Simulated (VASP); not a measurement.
# TiO2 (P1) in VASP: single point with r2SCAN

Aim: the single point of TiO2 with r2SCAN.

Everything below comes from runs of VASP 6.6.1. Logs are shortened: lines on timing, memory, paths and dates and some standing lists are left out, and cuts for length are marked.

### Step 1. The cell of the first run

The typed cell holds 24 atoms: a = 4.597 Å, b = 9.194 Å, c = 5.907 Å, α = 90.00°, β = 90.00°, γ = 90.00°.

### Step 2. Single point, r2SCAN

Input file POSCAR:

```
TiO2
1.0
    4.5968460062      0.0000000000      0.0000000000
    0.0000000000      9.1936920124      0.0000000000
    0.0000000000      0.0000000000      5.9070030029
Ti O
8 16
Direct
   -0.0146611394      0.0120148684     -0.0185611891
    0.4907053656      0.2390933911      0.2429721128
    0.0068581806     -0.0089353657      0.4892872068
    0.5081523281      0.2690253270      0.7400180765
   -0.0321657501      0.5060229333      0.0179078968
    0.4819315237      0.7522979876      0.2310765712
    0.0490062098      0.4826633298      0.4948864930
    0.4995992898      0.7572490998      0.7493593617
    0.3138325709      0.1550868789      0.0122591778
    0.2282987071      0.4145956809      0.2667899439
    0.7036550704      0.3374781313     -0.0007706107
    0.8117724620      0.0975319816      0.2396218521
    0.3024602082      0.1415782689      0.5156374558
    0.1962173627      0.4008055735      0.7541289547
    0.7174334306      0.3461982407      0.5007456401
    0.7856515087      0.0866096013      0.7445914617
    0.3033181878      0.6317593620      0.0199762892
    0.1751215940      0.8888043007      0.2666531571
    0.6847971404      0.8641527244      0.0278369589
    0.8136248191      0.5910181669      0.2651153215
    0.3388558150      0.6486242950      0.5107463122
    0.1784240757      0.9068596151      0.7697915504
    0.6715415300      0.8503009443      0.4927608804
    0.8066313283      0.6103775276      0.7728450447
```

Input file INCAR.step1:

```
PREC     = Accurate       # precision mode
ENCUT    = 520            # plane-wave cutoff, eV
ISMEAR   = -1             # smearing method
SIGMA    = 0.086          # smearing width, eV
LREAL    = Auto         
LASPH    = True           # aspherical terms in the spheres
NELM     = 80             # most SCF steps
NBANDS   = 114            # bands
GGA      = PE             # functional
ALGO     = Normal         # electronic algorithm
EDIFF    = 1E-4           # SCF threshold, eV
LWAVE    = True           # write WAVECAR
LCHARG   = False          # write CHGCAR
```

Input file INCAR.step2:

```
PREC     = Accurate       # precision mode
ENCUT    = 520            # plane-wave cutoff, eV
EDIFF    = 1E-7           # SCF threshold, eV
ISMEAR   = -1             # smearing method
SIGMA    = 0.086          # smearing width, eV
LREAL    = Auto         
LASPH    = True           # aspherical terms in the spheres
NELM     = 80             # most SCF steps
ALGO     = Normal         # electronic algorithm
ISIF     = 2              # what is computed and relaxed
LWAVE    = False          # write WAVECAR
LCHARG   = False          # write CHGCAR
METAGGA  = R2SCAN         # meta-GGA
LMIXTAU  = True         
NBANDS   = 114            # bands
ISTART   = 1
```

Input file KPOINTS:

```
regular mesh
0
Gamma
  4 2 2
```

Potentials or basis: VASP PAW PBE potentials, release 64 (Ti_sv, O).

Command:

```console
cat potpaw_PBE.64/Ti_sv/POTCAR potpaw_PBE.64/O/POTCAR > POTCAR
cp INCAR.step1 INCAR
mpirun -np 1 vasp_std > vasp.out
cp INCAR.step2 INCAR
mpirun -np 1 vasp_std > vasp.out
```

OUTCAR:

```text
PREC = Accurate
   ENCUT = 520
   EDIFF = 1E-7
   ISMEAR = -1
   LREAL = Auto
   LASPH = True
   NELM = 80
   ISIF = 2
   METAGGA = R2SCAN
   ISTART = 1

 ion  position               nearest neighbor table
   1  0.985  0.012  0.981-  16 1.81  22 1.81  12 1.89  19 1.96   9 2.01  18 2.21   3 2.92
   2  0.491  0.239  0.243-   9 1.76  11 1.96  12 1.97  10 2.02  13 2.04  15 2.09
   3  0.007  0.991  0.489-  18 1.79  13 1.95  12 1.98  22 1.99  23 2.01  16 2.02   1 2.92
   4  0.508  0.269  0.740-  15 1.85  14 1.88  11 1.88  13 2.01  16 2.11   9 2.12
   5  0.968  0.506  0.018-  20 1.80  24 1.89  17 1.93  11 1.97  10 2.07  14 2.11   7 2.85
   6  0.482  0.752  0.231-  19 1.84  17 1.86  18 1.90  23 1.99  21 2.02  20 2.14   8 2.85
   7  0.049  0.483  0.495-  10 1.70  14 1.84  15 1.97  20 2.00  21 2.03  24 2.31   5 2.85
   8  0.500  0.757  0.749-  21 1.88  23 1.91  24 1.96  22 2.02  19 2.10  17 2.17   6 2.85
   9  0.314  0.155  0.012-   2 1.76   1 2.01   4 2.12
  10  0.228  0.415  0.267-   7 1.70   2 2.02   5 2.07
  11  0.704  0.337  0.999-   4 1.88   2 1.96   5 1.97
  12  0.812  0.098  0.240-   1 1.89   2 1.97   3 1.98
  13  0.302  0.142  0.516-   3 1.95   4 2.01   2 2.04
  14  0.196  0.401  0.754-   7 1.84   4 1.88   5 2.11
[... 8 lines left out ...]
  23  0.672  0.850  0.493-   8 1.91   6 1.99   3 2.01
  24  0.807  0.610  0.773-   5 1.89   8 1.96   7 2.31

  LATTYP: Found a simple orthorhombic cell.
 ALAT       =     4.5968460062
 B/A-ratio  =     1.2850121572
 C/A-ratio  =     2.0000000000

  Lattice vectors:

 A1 = (  -4.5968460062,   0.0000000000,   0.0000000000)
 A2 = (   0.0000000000,   0.0000000000,   5.9070030029)
 A3 = (   0.0000000000,   9.1936920124,   0.0000000000)

Analysis of symmetry for initial positions (statically):
=====================================================================
 Subroutine PRICEL returns:
 Original cell was already a primitive cell.

 Routine SETGRP: Setting up the symmetry group for a
 simple orthorhombic supercell.

 Subroutine GETGRP returns: Found  1 space group operations
 (whereof  1 operations were pure point group operations)
 out of a pool of  8 trial point group operations.

The static configuration has the point symmetry C_1 .

Analysis of symmetry for dynamics (positions and initial velocities):
=====================================================================
 Subroutine PRICEL returns:
 Original cell was already a primitive cell.

 Routine SETGRP: Setting up the symmetry group for a
 simple orthorhombic supercell.

 Subroutine GETGRP returns: Found  1 space group operations
 (whereof  1 operations were pure point group operations)
 out of a pool of  8 trial point group operations.

The dynamic configuration has the point symmetry C_1 .

 Subroutine INISYM returns: Found  1 space group operations
 (whereof  1 operations are pure point group operations),
 and found     1 'primitive' translations

----------------------------------------------------------------------------------------

                                     Primitive cell

  volume of cell :     249.6417

  direct lattice vectors                    reciprocal lattice vectors
     4.596846006  0.000000000  0.000000000     0.217540461  0.000000000  0.000000000
     0.000000000  9.193692012  0.000000000     0.000000000  0.108770231  0.000000000
     0.000000000  0.000000000  5.907003003     0.000000000  0.000000000  0.169290586

  length of vectors
     4.596846006  9.193692012  5.907003003     0.217540461  0.108770231  0.169290586

  position of ions in fractional coordinates (direct lattice)
     0.985338861  0.012014868  0.981438811
     0.490705366  0.239093391  0.242972113
     0.006858181  0.991064634  0.489287207
     0.508152328  0.269025327  0.740018077
     0.967834250  0.506022933  0.017907897
     0.481931524  0.752297988  0.231076571
[... 16 lines left out ...]
     0.671541530  0.850300944  0.492760880
     0.806631328  0.610377528  0.772845045

  ion indices of the primitive-cell ions
   primitive index   ion index
                 1           1
                 2           2
                 3           3
                 4           4
                 5           5
                 6           6
[... 16 lines left out ...]
                23          23
                24          24

----------------------------------------------------------------------------------------

 KPOINTS: regular mesh

Automatic generation of k-mesh.
 Grid dimensions read from file:
 generate k-points for:    4    2    2

 Generating k-lattice:

  Cartesian coordinates                     Fractional coordinates (reciprocal lattice)
     0.054385115  0.000000000  0.000000000     0.250000000  0.000000000  0.000000000
     0.000000000  0.054385115  0.000000000     0.000000000  0.500000000  0.000000000
     0.000000000  0.000000000  0.084645293     0.000000000  0.000000000  0.500000000

  Length of vectors
     0.054385115  0.054385115  0.084645293

  Shift w.r.t. Gamma in fractional coordinates (k-lattice)
     0.000000000  0.000000000  0.000000000

 Subroutine IBZKPT returns following result:
 ===========================================

 Found     12 irreducible k-points:

 Following reciprocal coordinates:
            Coordinates               Weight
  0.000000  0.000000  0.000000      1.000000
  0.250000  0.000000  0.000000      2.000000
  0.500000  0.000000  0.000000      1.000000
  0.000000  0.500000  0.000000      1.000000
  0.250000  0.500000  0.000000      2.000000
  0.500000  0.500000  0.000000      1.000000
  0.000000  0.000000  0.500000      1.000000
  0.250000  0.000000  0.500000      2.000000
  0.500000  0.000000  0.500000      1.000000
  0.000000  0.500000  0.500000      1.000000
  0.250000  0.500000  0.500000      2.000000
  0.500000  0.500000  0.500000      1.000000
   k-points           NKPTS =     12   k-points in BZ     NKDIM =     12   number of bands    NBANDS=    114
   number of dos      NEDOS =    301   number of ions     NIONS =     24
   total plane-waves  NPLWV = 120960
   dimension x,y,z NGX =    36 NGY =   70 NGZ =   48
   dimension x,y,z NGXF=    72 NGYF=  140 NGZF=   96
   ions per type =               8  16
   NGX,Y,Z   is equivalent  to a cutoff of  13.02, 12.66, 13.51 a.u.
   NGXF,Y,Z  is equivalent  to a cutoff of  26.04, 25.32, 27.02 a.u.
 SYSTEM =  unknown system
   PREC   = accura    normal or accurate (medium, high low for compatibility)
   ISTART =      1    job   : 0-new  1-cont  2-samecut
   ICHARG =      0    charge: 1-file 2-atom 10-const
   ISPIN  =      1    spin polarized calculation?
   LNONCOLLINEAR =      F non collinear calculations
   LSORBIT =      F    spin-orbit coupling
   LASPH  =      T    aspherical Exc in radial PAW
   ENCUT  =  520.0 eV  38.22 Ry    6.18 a.u.   8.55 17.09 10.98*2*pi/ulx,y,z
   NELM   =     80;   NELMIN=  2; NELMDL=  0     # of ELM steps
   EDIFF  = 0.1E-06   stopping-criterion for ELM
   LREAL  =      T    real-space projection
   EDIFFG = 0.1E-05   stopping-criterion for IOM
   NSW    =      0    number of steps for IOM
   IBRION =     -1    ionic relax: 0-MD 1-quasi-New 2-CG
   NFREE  =      0    steps in history (QN), initial steepest desc. (CG)
   ISIF   =      2    stress and relaxation
   ISYM   =      2    0-nonsym 1-usesym 2-fastsym
   POTIM  = 0.5000    time-step for ionic-motion
   TEBEG  =    0.0;   TEEND  =   0.0 temperature during run
   PSTRESS=    0.0 pullay stress
   NELECT =     192.0000    total number of electrons
   NUPDOWN=      -1.0000    fix difference up-down
   EMIN   =  10.00;   EMAX   =-10.00  energy-range for DOS
   EFERMI =   0.00;   METHOD = LEGACY
   ISMEAR =    -1;   SIGMA  =   0.09  broadening in eV -4-tet -1-fermi 0-gaus
   EFERMI_NEDOS =   21; number of points for ismear=-14 and -15
   IALGO  =     38    algorithm
   IMIX   =      4    mixing-type and parameters
     AMIX     =   0.40;   BMIX     =  1.00
     AMIX_MAG =   1.60;   BMIX_MAG =  1.00
  volume/ion in A,a.u.               =      10.40        70.19
  Fermi-wavevector in a.u.,A,eV,Ry     =   1.499925  2.834447 30.610047  2.249775
  Thomas-Fermi vector in A             =   2.611492
   LORBIT       =      0    0 simple, 1 ext, 2 COOP (PROOUT), +10 PAW based schemes
   METAGGA = R2SCAN    functional components
   LHFCALC =     F    Hartree Fock is set to
   AEXX    =    0.0000 exact exchange contribution
   IVDW    =     0    specifies the selected vdW correction
   LEPSILON=     F    determine dielectric tensor
   LRPA    =     F    only Hartree local field effects (RPA)
 non-spin polarized calculation
  energy-cutoff  :      520.00
  volume of cell :      249.64
 maximum number of plane-waves:      6780
 NGX is ok and might be reduce to    36

 number of electron     191.9999984 magnetization

 Free energy of the ion-electron system (eV)
  ---------------------------------------------------
  ext. energy  EPLUGINS =         0.00000000
  ---------------------------------------------------
  free energy    TOTEN  =      -277.14135604 eV

  energy without entropy =     -277.14135500  energy(sigma->0) =     -277.14135552

 E-fermi :   5.6861     XC(G=0): -12.1366

 val. band max:        4.5682728519   @ k =   0.0000   0.0000   0.0000
 cond. band min:       6.9705590945   @ k =   0.5000   0.5000   0.0000
 fundamental gap:      2.4022862426
 Fermi energy:         5.6861256085

 k-point     1 :       0.0000    0.0000    0.0000
  band No.  band energies     occupation
      1     -54.6748      2.00000
      2     -54.5786      2.00000
      3     -54.5769      2.00000
      4     -54.3907      2.00000
      5     -54.3056      2.00000
      6     -54.2588      2.00000
[... 100 lines left out ...]
    107       8.0940      0.00000
    108       8.2524      0.00000

 k-point     2 :       0.2500    0.0000    0.0000
  band No.  band energies     occupation
      1     -54.6748      2.00000
      2     -54.5786      2.00000
      3     -54.5768      2.00000
      4     -54.3907      2.00000
      5     -54.3056      2.00000
      6     -54.2588      2.00000
[... 1102 lines left out ...]
 k-point    12 :       0.5000    0.5000    0.5000
  band No.  band energies     occupation
      1     -54.6706      2.00000
      2     -54.5827      2.00000
      3     -54.5758      2.00000
      4     -54.3888      2.00000
      5     -54.2966      2.00000
      6     -54.2678      2.00000
[... 100 lines left out ...]
    107       8.0587      0.00000
    108       8.1996      0.00000
 [bands above 108 left out]

------------------------ aborting loop because EDIFF is reached ----------------------------------------

  FORCE on cell =-STRESS in cart. coord.  units (eV):
  Direction    XX          YY          ZZ          XY          YZ          ZX
  --------------------------------------------------------------------------------------
  -------------------------------------------------------------------------------------
  Total        8.0255528      5.6036228     14.8238941     -2.7155303      4.3031365     -2.1393036
  in kB       51.5072594     35.9635353     95.1383880    -17.4280236     27.6171341    -13.7298535
  external PRESSURE =      60.8697276 kB  Pullay stress =       0.0000000 kB

 VOLUME and BASIS-vectors are now :
 -----------------------------------------------------------------------------
  energy-cutoff  :      520.00
  volume of cell :      249.64
      direct lattice vectors                 reciprocal lattice vectors
     4.596846006  0.000000000  0.000000000     0.217540461  0.000000000  0.000000000
     0.000000000  9.193692012  0.000000000     0.000000000  0.108770231  0.000000000
     0.000000000  0.000000000  5.907003003     0.000000000  0.000000000  0.169290586

 POSITION                                       TOTAL-FORCE (eV/Angst)
 -----------------------------------------------------------------------------------
      4.52945      0.11046      5.79736        -0.623423      0.227603      0.606872
      2.25570      2.19815      1.43524         1.077557     -0.575448      1.051668
      0.03153      9.11154      2.89022        -1.006212      0.560518      0.548592
      2.33590      2.47334      4.37129         0.201724     -1.452150     -0.122529
      4.44899      4.65222      0.10578        -0.093989      1.003460     -1.723010
      2.21536      6.91640      1.36497         0.369800     -0.538880      2.114165
[... 16 lines left out ...]
      3.08697      7.81740      2.91074         0.679276      0.385723      1.198081
      3.70796      5.61162      4.56520         0.260608     -0.393483      0.388592
 -----------------------------------------------------------------------------------
    total drift:                               -0.022480     -0.005789      0.000345

  FREE ENERGIE OF THE ION-ELECTRON SYSTEM (eV)
  ---------------------------------------------------
  free  energy   TOTEN  =      -277.1413560442 eV

  energy  without entropy=     -277.1413549977  energy(sigma->0) =     -277.14135552
```

Wall time 64 min (1 thread of Intel Xeon 8259CL, shared host); peak memory 0.48 GiB.

Results:

- Free energy: -277.1414 eV
- Pressure: 6.1 GPa
- Largest force: 4.327 eV/Å
- Band gap on the k mesh: 2.40 eV (least direct gap 2.44 eV)

Forces on the atoms (eV/Å):
```
Ti  -0.623  0.228  0.607
Ti   1.078 -0.575  1.052
Ti  -1.006  0.561  0.549
Ti   0.202 -1.452 -0.123
Ti  -0.094  1.003 -1.723
Ti   0.370 -0.539  2.114
Ti  -2.099  3.074  2.206
Ti   0.767 -0.840 -1.789
O   -1.138 -0.505 -0.866
O    1.032 -2.404 -2.283
O    0.351  0.629  0.393
O   -0.393  0.807  1.593
O    0.599  1.314 -0.871
O    0.469 -0.521  0.784
O   -0.512 -0.378  0.275
O   -0.111  1.129  0.118
O    0.860  1.689 -0.931
O    0.350 -0.085 -1.140
O   -0.730 -1.341 -1.149
O   -0.318  0.334  0.133
O   -1.337 -0.392  0.583
O    1.345 -1.728 -1.118
O    0.679  0.386  1.198
O    0.261 -0.393  0.389
```

Levels at points of the mesh, in eV from the valence-band top:
| k point | band 94 | band 95 | band 96 | band 97 | band 98 | band 99 |
| --- | --- | --- | --- | --- | --- | --- |
| (0.00, 0.00, 0.00) | -0.70 | -0.56 | 0.00 | 2.45 | 2.45 | 2.64 |
| (0.50, 0.00, 0.00) | -0.77 | -0.64 | -0.54 | 2.42 | 2.45 | 2.54 |
| (0.00, 0.50, 0.00) | -0.81 | -0.32 | -0.14 | 2.52 | 2.56 | 2.78 |
| (0.50, 0.50, 0.00) | -0.83 | -0.77 | -0.74 | 2.40 | 2.49 | 2.57 |
| (0.00, 0.00, 0.50) | -0.78 | -0.48 | -0.44 | 2.64 | 2.69 | 2.77 |
| (0.50, 0.00, 0.50) | -0.91 | -0.88 | -0.67 | 2.68 | 2.86 | 2.91 |
| (0.00, 0.50, 0.50) | -0.66 | -0.49 | -0.41 | 2.53 | 2.66 | 2.72 |
| (0.50, 0.50, 0.50) | -1.03 | -0.96 | -0.75 | 2.69 | 2.85 | 2.95 |

Caveat: the k points lie up to 0.53 Å⁻¹ apart; the PAW data sets were made with another functional, which shifts forces and pressure a little. r2SCAN opens gaps a little over a GGA but as a rule still falls short of measured ones.
